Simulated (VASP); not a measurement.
Set up this calculation in VASP 6.6.1, as the native input.

* Task: single point
* Functional: PBE
* Potentials or basis: VASP PAW PBE potentials, release 64 (Cr_pv)
* Cutoff: 520 eV
* k mesh: 15 × 15 × 15
* Occupations: fermi-dirac, width 1 eV
* Spin: no spin polarisation
* Dipole correction: no
* Further INCAR settings: ALGO = Normal; EDIFF = 1e-07; NBANDS = 12

The structure of Cr lies in POSCAR:

```
Cr
1.0
   -1.4243177237      1.4243177237      1.4243177237
    1.4243177237     -1.4243177237      1.4243177237
    1.4243177237      1.4243177237     -1.4243177237
Cr
1
Direct
    0.0000000000      0.0000000000      0.0000000000
```

The input as run:

INCAR

```
SYSTEM = Cr
PREC = Accurate
ENCUT = 520
EDIFF = 1E-7
ISMEAR = -1
SIGMA = 1.0
LREAL = .False.
LASPH = .True.
NELM = 60
ALGO = Normal
ISIF = 2
LWAVE = .False.
LCHARG = .False.
GGA = PE
NBANDS = 12
```

KPOINTS

```
regular mesh
0
Gamma
  15 15 15
  0 0 0
```

Potentials or basis: VASP PAW PBE potentials, release 64 (Cr_pv).

The run is started by

```bash
$ cat potpaw_PBE.64/Cr_pv/POTCAR > POTCAR
$ mpirun -np 1 vasp_std > vasp.out
```

Results of the run:

The pressure is 36.2 GPa. The band gap on the k mesh is zero (band 6 reaches 13.81 eV, above the bottom of band 7 at 10.49 eV).

Caveat: the run has no spin polarisation.

Wall time 9.9 s on 1 thread of Intel Xeon 6975P-C, with other jobs on the host, peak memory 0.13 GiB.
